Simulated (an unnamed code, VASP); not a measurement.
Two plane-wave programs on Ga7PdN8

```
Pd Ga N
1.0
     6.38000    0.00000    0.00000
    -3.19000    5.52524    0.00000
     0.00000    0.00000    5.18900
Pd Ga N
1 7 8
Direct
  0.33333 0.16667 0.99707
  0.33679 0.66839 0.00139
  0.83161 0.16321 0.00139
  0.83161 0.66839 0.00139
  0.16454 0.33546 0.49746
  0.16454 0.82908 0.49746
  0.67092 0.33546 0.49746
  0.66667 0.83333 0.49863
  0.33333 0.16667 0.40378
  0.33493 0.66746 0.37387
  0.83254 0.16507 0.37387
  0.83254 0.66746 0.37387
  0.15514 0.34486 0.86953
  0.15514 0.81029 0.86953
  0.68971 0.34486 0.86953
  0.66667 0.83333 0.87378
```

Alike in both runs: functional PBEsol; k mesh 3 × 3 × 3; occupations gaussian, width 0.05 eV; collinear spin; Hubbard terms Pd d U = 2.0 eV.

The unnamed code relaxed the structure, and its values are those at the end. VASP's run is a single point on that final structure, the one shown.

|  | VASP | unnamed code |
| --- | --- | --- |
| version | VASP 6.6.1 | unnamed code |
| potentials or method | VASP PAW PBE potentials, release 64 (Pd_sv_GW, Ga_d, N) | scalar-relativistic, plane waves, PAW |
| plane-wave cutoff (eV) | 700 | 420 |
| valence electrons in the cell | 149 | 149 |

|  | VASP | unnamed code | unnamed code less VASP |
| --- | --- | --- | --- |
| gap on the k mesh at the Fermi level (eV) | none | none | - |
| pressure (GPa) | 3.2 | 3.7 | +0.52 |
| rms of the force components (eV/Å) | 0.037 | 0.009 | -0.0282 |
| net moment per atom (μB) | 0.06 | 0.06 | 0.000 |
| size of the moment on the site where the two differ most (μB) | 0.44 | 0.37 | -0.075 |

VASP's potentials were made for PBE, not for PBEsol. Site moments also hang on the region over which each program counts them. The programs project onto different local orbitals, so the same U acts differently, and such runs can settle in different states. A gap of «none» marks a metal or a gap that the smearing closes. The unnamed code's warnings: filled band counts differ across k points, stress scf threshold loose.

The k mesh is coarse, so the values compare programs but aren't converged.

How long it took:

|  | unnamed code | VASP |
| --- | --- | --- |
| wall time | 50 s | not given |
| run on | 4 threads | 1 core |
| processor | Arm Neoverse V2 | Intel Xeon Platinum 8559C (Emerald Rapids) |
| launch command | `dft run input.yaml --threads 4 --pin off --max-ram 8192MiB --backend cpu --events-out ev --progress --plain --runs-dir out` | `mpirun -np 1 vasp_std > vasp.out` |

Each time is that of a single run on a host shared with other jobs, which can slow it. The unnamed code's time covers its whole relaxation, of 5 steps. The unnamed code was a development build. These times show the scale of the cost.
